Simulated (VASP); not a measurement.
# CaAl15N15 (a cell with a defect) in VASP: a series of runs, part 2 of 3

VASP 6.6.1.

**3. Single point, PBE**

INCAR

```
PREC = Accurate
ENCUT = 520
EDIFF = 1E-6
ISMEAR = 0
SIGMA = 0.01
LREAL = Auto
LASPH = True
NELM = 100
ALGO = Normal
ISIF = 2
LWAVE = False
LCHARG = False
GGA = PE
NBANDS = 86
NELECT = 128.0
```

KPOINTS

```
Automatic mesh
0
Gamma
  1 1 1
  0.25 0.25 0.25
```

POSCAR

```
CaAl15N15
1.0
    6.2595139128      0.0000000578      0.0000000000
   -3.1297570064      5.4208980350      0.0000000000
    0.0000000000      0.0000000000     10.0348065929
Al Ca N
15 1 15
Direct
    0.3313106834      0.1690501883      0.1789361277
    0.3295358089      0.1708765173      0.7628577216
    0.1563808398      0.3437710539      0.9971766163
    0.3350033733      0.6773965522      0.2477247519
    0.1437183931      0.7650168650      0.5165289466
    0.3345536918      0.6646566408      0.7546702418
    0.1542398658      0.8212585859      0.9976789330
    0.8225496870      0.1650619422      0.2475976296
    0.7345530902      0.3563073708      0.5164392576
    0.8355748333      0.1657723181      0.7546881513
    0.6789904426      0.3461175417      0.9977060602
    0.8295376776      0.6707144225      0.2502184410
    0.6612022058      0.8378921759      0.5051751083
    0.8270443063      0.6735238304      0.7529574277
    0.6633274035      0.8367394538      1.0023988718
    0.2089580364      0.2885119761      0.4786871960
    0.1631274400      0.3373686745      0.1941670614
    0.3297362133      0.1703923193      0.9578521330
    0.1677541010      0.3325258014      0.7020577833
    0.3450428860      0.6901698659      0.4339005170
    0.1590542089      0.8301271431      0.1893818009
    0.3313090325      0.6738080747      0.9422481129
    0.1685848596      0.8395872725      0.6939890447
    0.8080674598      0.1539307814      0.4337585060
    0.6701802660      0.3412395962      0.1892677348
    0.8261348625      0.1687714775      0.9423075844
    0.6609769178      0.3320959041      0.6940278857
    0.8317393338      0.6684795609      0.4442809854
    0.6660992967      0.8339227511      0.1897888078
    0.8276097324      0.6726999644      0.9389569204
    0.6647697207      0.8355467080      0.6921913299
```

Potentials or basis: VASP PAW PBE potentials, release 64 (Al, Ca_sv, N).

Command:

```bash
$ cat potpaw_PBE.64/Al/POTCAR potpaw_PBE.64/Ca_sv/POTCAR potpaw_PBE.64/N/POTCAR > POTCAR
$ mpirun -np 1 vasp_std > vasp.out
```

It took 3.8 min on 1 thread of Intel Xeon 6975P-C (Granite Rapids), shared host; peak memory 0.47 GiB.

Results (log left out):

| Property | Result |
| --- | --- |
| Free energy | -239.4045 eV |
| Largest force | 0.303 eV/Å |

Forces in eV/Å, atoms in the order of the input:
```
Al   0.177 -0.108  0.006
Al   0.163 -0.087 -0.025
Al  -0.152  0.077 -0.031
Al   0.108 -0.071 -0.048
Al  -0.027  0.229  0.105
Al   0.076 -0.040 -0.012
Al  -0.091  0.091  0.008
Al   0.123 -0.056 -0.057
Al  -0.217 -0.098  0.104
Al   0.069 -0.043 -0.011
Al  -0.123  0.029 -0.006
Al   0.096 -0.057  0.015
Al  -0.045  0.019  0.016
Al   0.149 -0.091  0.023
Al  -0.138  0.081  0.004
Ca   0.009  0.023 -0.209
N   -0.261  0.117  0.102
N    0.173 -0.093  0.055
N   -0.213  0.117  0.005
N    0.181 -0.214  0.007
N   -0.117  0.132 -0.041
N    0.208 -0.120  0.012
N   -0.145  0.029  0.103
N    0.266 -0.029  0.014
N   -0.173  0.045 -0.032
N    0.225 -0.114  0.006
N   -0.097  0.097  0.106
N   -0.048  0.030 -0.104
N   -0.162  0.096 -0.004
N    0.174 -0.099 -0.035
N   -0.187  0.109 -0.076
```

Levels at points of the mesh, in eV from the Fermi level:
```csv
k point,band 62,band 63,band 64,band 65,band 66,band 67
"(0.25, 0.25, 0.25)",-0.56,-0.50,-0.13,2.48,3.36,4.13
```

Caveat: the k points lie up to 0.58 Å⁻¹ apart; the cell carries a net charge on a neutralising background, which shifts energy and pressure; the cell is charged against a uniform background, so pressure and absolute levels hang on convention.

**4. Single point, PBE, collinear spin**

INCAR

```
SYSTEM = CaAl15N15
PREC = Accurate
ENCUT = 520
EDIFF = 1E-6
ISMEAR = 0
SIGMA = 0.01
LREAL = Auto
LASPH = .True.
NELM = 150
ALGO = Normal
ISIF = 2
LWAVE = .False.
LCHARG = .False.
ISPIN = 2
MAGMOM = 0.01 0 0 0 0.04 0 0 0 0.04 0 0 0 0 0 0 0.07 0 0 0 0.01 0.01 0 0.01 0.01 0.02 0 0.01 0.03 0 0 0
LORBIT = 11
NUPDOWN = 1.0
GGA = PE
NELECT = 131.0
NBANDS = 90
```

KPOINTS is that of step 3.

POSCAR

```
CaAl15N15
1.0
    6.2595139102      0.0000000601      0.0000000000
   -3.1297570100      5.4208980298      0.0000000000
    0.0000000000      0.0000000000     10.0348065900
Al Ca N
15 1 15
Direct
    0.3428415656      0.1567024437      0.2605454542
    0.3332856993      0.1677198313      0.7550366676
    0.1680270821      0.3315169382      1.0005749060
    0.3371061654      0.6668757929      0.2490853239
    0.1660881787      0.8394483947      0.4907952160
    0.3308841497      0.6679514978      0.7521388531
    0.1651688876      0.8319993257      1.0013832371
    0.8332773890      0.1628126190      0.2491074235
    0.6611057570      0.3339123686      0.4909895373
    0.8321824898      0.1693275661      0.7522046797
    0.6676042875      0.3342931691      1.0013530458
    0.8333266679      0.6656436250      0.2530293993
    0.6605003774      0.8396499006      0.4969670223
    0.8320553724      0.6691384974      0.7454373402
    0.6669470611      0.8323166249      0.9997746967
    0.1877604636      0.3127550354      0.4937800843
    0.1741790496      0.3266115724      0.1938753527
    0.3345801591      0.1650437702      0.9434367771
    0.1668608603      0.3331262303      0.7130964794
    0.3418836428      0.6989094261      0.4314354187
    0.1656224692      0.8256840921      0.1881010187
    0.3324843873      0.6697083817      0.9433938871
    0.1687637567      0.8375954726      0.6876332963
    0.8014462398      0.1581187173      0.4314452671
    0.6735713588      0.3332212945      0.1880433826
    0.8295380577      0.1664676055      0.9432522815
    0.6641581713      0.3329869797      0.6876578206
    0.8273553802      0.6722324453      0.4415407493
    0.6708797329      0.8290099026      0.1867378756
    0.8322231642      0.6674597488      0.9368572775
    0.6649586458      0.8350940605      0.6909079189
```

Potentials or basis: VASP PAW PBE potentials, release 64 (Al, Ca_sv, N).

Command:

```bash
$ cat potpaw_PBE.64/Al/POTCAR potpaw_PBE.64/Ca_sv/POTCAR potpaw_PBE.64/N/POTCAR > POTCAR
$ mpirun -np 1 vasp_std > vasp.out
```

OUTCAR:

```text
SYSTEM = CaAl15N15
   PREC = Accurate
   ENCUT = 520
   EDIFF = 1E-6
   ISMEAR = 0
   LREAL = Auto
   LASPH = .True.
   NELM = 150
   ISIF = 2
   ISPIN = 2
   LORBIT = 11
   NUPDOWN = 1.0
   GGA = PE
   NELECT = 131.0

 ion  position               nearest neighbor table
   1  0.343  0.157  0.261-  25 1.94  21 1.94  17 1.95   5 2.88  16 2.88   9 2.89   4 3.05   8 3.05
                            12 3.13  12 3.13   7 3.14  11 3.14   8 3.21   4 3.21   3 3.22
   2  0.333  0.168  0.755-  19 1.85  18 1.89  23 1.91  27 1.92   3 3.04  16 3.06  11 3.06   7 3.07
                            10 3.12   6 3.12  14 3.13  14 3.13   6 3.14  10 3.14   9 3.19   5 3.19
   3  0.168  0.332  0.001-  18 1.89  22 1.92  26 1.92  17 1.94   2 3.04   8 3.08   4 3.09  10 3.09
                             6 3.09   7 3.12  11 3.12  15 3.13  15 3.13  11 3.14   7 3.14   1 3.22
   4  0.337  0.667  0.249-  20 1.84  21 1.89  29 1.91  17 1.93  13 3.04   1 3.05   5 3.06  15 3.08
                             7 3.09   3 3.09   8 3.11  12 3.11  16 3.12  12 3.15   8 3.15   1 3.21
   5  0.166  0.839  0.491-  20 1.82  28 1.90  23 1.98   1 2.88  16 2.90  12 2.99   4 3.06  13 3.09
                             9 3.10  14 3.13   9 3.16  13 3.17   2 3.19   6 3.19
   6  0.331  0.668  0.752-  19 1.86  23 1.91  31 1.91  22 1.92   7 3.07  15 3.08   3 3.09   2 3.12
                            10 3.12  13 3.12  14 3.13  14 3.13  10 3.14   2 3.14   5 3.19  16 3.24
   7  0.165  0.832  0.001-  21 1.87  22 1.88  18 1.90  30 1.92   2 3.07   6 3.07   4 3.09  12 3.10
                            11 3.11   3 3.12  15 3.12  14 3.14  15 3.14   3 3.14   1 3.14  11 3.14
   8  0.833  0.163  0.249-  24 1.84  25 1.89  29 1.91  17 1.93  13 3.04   1 3.05   9 3.06  15 3.08
                             3 3.08  11 3.09   4 3.11  12 3.11  16 3.12  12 3.15   4 3.15   1 3.21
   9  0.661  0.334  0.491-  24 1.82  28 1.90  27 1.97   1 2.89  16 2.90  12 2.99   8 3.06  13 3.09
                             5 3.10  14 3.13   5 3.16  13 3.17   2 3.19  10 3.19
  10  0.832  0.169  0.752-  19 1.86  27 1.91  31 1.91  26 1.92  11 3.07  15 3.08   3 3.09   2 3.12
                             6 3.12  13 3.12  14 3.13  14 3.13   6 3.14   2 3.14   9 3.19  16 3.24
  11  0.668  0.334  0.001-  25 1.87  26 1.88  18 1.90  30 1.92   2 3.06  10 3.07   8 3.09  12 3.10
                             7 3.11   3 3.12  15 3.12  15 3.14   3 3.14   1 3.14   7 3.14  14 3.14
  12  0.833  0.666  0.253-  29 1.89  28 1.89  21 1.92  25 1.92   9 2.99   5 2.99  13 3.09  11 3.10
                             7 3.10   4 3.11   8 3.11  15 3.12   1 3.13   1 3.13   8 3.15   4 3.15
  13  0.661  0.840  0.497-  24 1.85  20 1.85  28 1.90  31 1.95   8 3.04   4 3.04  12 3.09   9 3.09
                             5 3.09  14 3.11   6 3.12  10 3.12  16 3.14  16 3.14   5 3.17   9 3.17
  14  0.832  0.669  0.745-  31 1.89  27 1.91  23 1.92  30 1.92  13 3.11  15 3.11   6 3.13  10 3.13
                             2 3.13  10 3.13   2 3.13   5 3.13   9 3.13   6 3.13   7 3.14  11 3.14
  15  0.667  0.832  1.000-  29 1.88  30 1.90  26 1.90  22 1.90   4 3.08   8 3.08   6 3.08  10 3.08
                            14 3.11  12 3.12  11 3.12   7 3.12   3 3.13   3 3.13   7 3.14  11 3.14
  16  0.188  0.313  0.494-  20 2.20  24 2.20  19 2.21   1 2.88   5 2.90   9 2.90   2 3.06   4 3.12
                             8 3.12  13 3.14  13 3.14   6 3.24  10 3.24
  17  0.174  0.327  0.194-   4 1.93   8 1.93   3 1.94   1 1.95
  18  0.335  0.165  0.943-   2 1.89   3 1.89  11 1.90   7 1.90
  19  0.167  0.333  0.713-   2 1.85  10 1.86   6 1.86  16 2.21
  20  0.342  0.699  0.431-   5 1.82   4 1.84  13 1.85  16 2.20
  21  0.166  0.826  0.188-   7 1.87   4 1.89  12 1.92   1 1.94
  22  0.332  0.670  0.943-   7 1.88  15 1.90   6 1.92   3 1.92
  23  0.169  0.838  0.688-   6 1.91   2 1.91  14 1.92   5 1.98
  24  0.801  0.158  0.431-   9 1.82   8 1.84  13 1.85  16 2.20
  25  0.674  0.333  0.188-  11 1.87   8 1.89  12 1.92   1 1.94
  26  0.830  0.166  0.943-  11 1.88  15 1.90  10 1.92   3 1.92
  27  0.664  0.333  0.688-  10 1.91  14 1.91   2 1.92   9 1.97
  28  0.827  0.672  0.442-  12 1.89  13 1.90   9 1.90   5 1.90
  29  0.671  0.829  0.187-  15 1.88  12 1.89   4 1.91   8 1.91
  30  0.832  0.667  0.937-  15 1.90   7 1.92  11 1.92  14 1.92
  31  0.665  0.835  0.691-  14 1.89   6 1.91  10 1.91  13 1.95

  LATTYP: Found a hexagonal cell.
 ALAT       =     6.2595139102
 C/A-ratio  =     1.6031287308

  Lattice vectors:

 A1 = (   6.2595139102,   0.0000000601,   0.0000000000)
 A2 = (  -3.1297570100,   5.4208980298,   0.0000000000)
 A3 = (   0.0000000000,   0.0000000000,  10.0348065900)
[... 211 lines left out ...]
 spin polarized calculation
 Gauss-broadening in eV      SIGMA  =   0.01
  energy-cutoff  :      520.00
  volume of cell :      340.50
 maximum number of plane-waves:      9148
 NGX is ok and might be reduce to    48

 number of electron     131.0000004 magnetization       0.9999117

 Free energy of the ion-electron system (eV)
  ---------------------------------------------------
  ext. energy  EPLUGINS =         0.00000000
  ---------------------------------------------------
  free energy    TOTEN  =      -215.34701858 eV

  energy without entropy =     -215.34701858  energy(sigma->0) =     -215.34701858

 E-fermi :   7.0917     XC(G=0): -10.8478

 val. band max:        9.1933394609   @ k =   0.2500   0.5000   0.2500
 cond. band min:       9.3930638260   @ k =   0.2500   0.2500   0.2500
 fundamental gap:      0.1997243651
 Fermi energy:         9.2692030109

 spin component 1

 k-point     1 :       0.2500    0.2500    0.2500
  band No.  band energies     occupation
      1     -31.0335      1.00000
      2     -12.4709      1.00000
      3     -12.4385      1.00000
      4     -12.3050      1.00000
      5      -8.8167      1.00000
      6      -8.2991      1.00000
[... 469 lines left out ...]
     76      12.3178      0.00000
     77      12.4339      0.00000
 Fermi energy:         7.0917061741

 spin component 2

 k-point     1 :       0.2500    0.2500    0.2500
  band No.  band energies     occupation
      1     -30.9570      1.00000
      2     -12.4432      1.00000
      3     -12.3130      1.00000
      4     -12.2066      1.00000
      5      -8.8073      1.00000
      6      -8.2722      1.00000
[... 469 lines left out ...]
     76      12.3642      0.00000
     77      12.4872      0.00000
 [bands above 77 left out]

------------------------ aborting loop because EDIFF is reached ----------------------------------------

  FORCE on cell =-STRESS in cart. coord.  units (eV):
  Direction    XX          YY          ZZ          XY          YZ          ZX
  --------------------------------------------------------------------------------------
  -------------------------------------------------------------------------------------
  Total       18.4914437     18.4730607     21.5904893     -0.1955904      1.4862048     -2.4308136
  in kB       87.0082727     86.9217745    101.5902928     -0.9203168      6.9930784    -11.4377708
  external PRESSURE =      91.8401133 kB  Pullay stress =       0.0000000 kB

 VOLUME and BASIS-vectors are now :
 -----------------------------------------------------------------------------
  energy-cutoff  :      520.00
  volume of cell :      340.50
      direct lattice vectors                 reciprocal lattice vectors
     6.259513910  0.000000060  0.000000000     0.159756813  0.092235641  0.000000000
    -3.129757010  5.420898030  0.000000000    -0.000000002  0.184471279  0.000000000
     0.000000000  0.000000000 10.034806590     0.000000000  0.000000000  0.099653141

 POSITION                                       TOTAL-FORCE (eV/Angst)
 -----------------------------------------------------------------------------------
      1.65558      0.84947      2.61452        -0.017226     -0.014339     -0.000572
      1.56128      0.90919      7.57665         0.168939     -0.081496      0.039407
      0.01420      1.79712      0.00577        -0.106310      0.055788     -0.010500
      0.02296      3.61507      2.49952         0.165339     -0.079665      0.021782
     -1.58764      4.55056      4.92504         0.017907      0.003627      0.066630
     -0.01935      3.62090      7.54757         0.097875     -0.055261      0.022780
[... 23 lines left out ...]
      3.12033      3.61823      9.40118         0.173597     -0.105431     -0.019079
      1.54868      4.52696      6.93313        -0.161250      0.110605     -0.123675
 -----------------------------------------------------------------------------------
    total drift:                               -0.003721      0.001779      0.002280

  FREE ENERGIE OF THE ION-ELECTRON SYSTEM (eV)
  ---------------------------------------------------
  free  energy   TOTEN  =      -215.3470185775 eV

  energy  without entropy=     -215.3470185775  energy(sigma->0) =     -215.34701858

 total charge

# of ion       s       p       d       tot
------------------------------------------
    1        0.386   0.398   0.000   0.784
    2        0.380   0.449   0.000   0.828
    3        0.372   0.419   0.000   0.791
    4        0.378   0.445   0.000   0.824
    5        0.401   0.430   0.000   0.831
    6        0.378   0.437   0.000   0.815
[... 23 lines left out ...]
   30        1.230   2.609   0.000   3.839
   31        1.230   2.607   0.000   3.838
--------------------------------------------------
tot         26.307  51.650   0.499  78.456

 magnetization (x)

# of ion       s       p       d       tot
------------------------------------------
    1       -0.001   0.008   0.000   0.006
    2       -0.000  -0.000   0.000  -0.000
    3        0.000   0.000   0.000   0.000
    4       -0.000   0.000   0.000   0.000
    5        0.031   0.035   0.000   0.066
    6        0.000   0.001   0.000   0.001
[... 23 lines left out ...]
   30        0.000   0.001   0.000   0.001
   31        0.000   0.001   0.000   0.001
--------------------------------------------------
tot          0.098   0.192   0.074   0.364
```

Run time: 12 min. Hardware: 1 thread of Intel Xeon 6975P-C (Granite Rapids), shared host; peak memory 0.7 GiB.

Results:

| Quantity | Value |
| --- | --- |
| Free energy | -215.3470 eV |
| Largest force | 0.372 eV/Å |
| Net moment | 1.00 μB per cell |
| Site moments | Al +0.01, -0.00, +0.00, +0.07 (each value once); Ca +0.09; N +0.00, -0.00, +0.01, +0.07 (each value once) μB |
| Valence electrons inside the program's atomic spheres | Al 0.78, 0.83, 0.79, 0.82, 0.81 (each value once); Ca 8.48; N 3.81, 3.86, 3.88, 3.85, 3.82, 3.84 (each value once) |

Forces on the atoms (eV/Å):
```
Al  -0.017 -0.014 -0.001
Al   0.169 -0.081  0.039
Al  -0.106  0.056 -0.011
Al   0.165 -0.080  0.022
Al   0.018  0.004  0.067
Al   0.098 -0.055  0.023
Al  -0.114  0.080  0.021
Al   0.179 -0.109  0.021
Al  -0.006 -0.012  0.080
Al   0.099 -0.065  0.006
Al  -0.119  0.059  0.007
Al   0.068 -0.025 -0.071
Al  -0.219  0.118  0.006
Al   0.140 -0.079  0.038
Al  -0.105  0.061  0.034
Ca  -0.294  0.167 -0.154
N   -0.187  0.061  0.062
N    0.185 -0.100  0.050
N   -0.192  0.131  0.020
N    0.254 -0.103  0.003
N   -0.102  0.121 -0.033
N    0.208 -0.090 -0.073
N   -0.194  0.062  0.057
N    0.217 -0.162  0.000
N   -0.157  0.068 -0.019
N    0.186 -0.088 -0.038
N   -0.183  0.059  0.081
N    0.160 -0.081 -0.039
N   -0.164  0.091 -0.058
N    0.174 -0.105 -0.019
N   -0.161  0.111 -0.124
```

Caveat: the k points lie up to 0.58 Å⁻¹ apart; the cell carries a net charge on a neutralising background, which shifts energy and pressure; the cell is charged against a uniform background, so pressure and absolute levels hang on convention; the total moment is fixed, so each spin has its own Fermi level and the state may be an excited one.

(Part 2 of 3 ends here.)
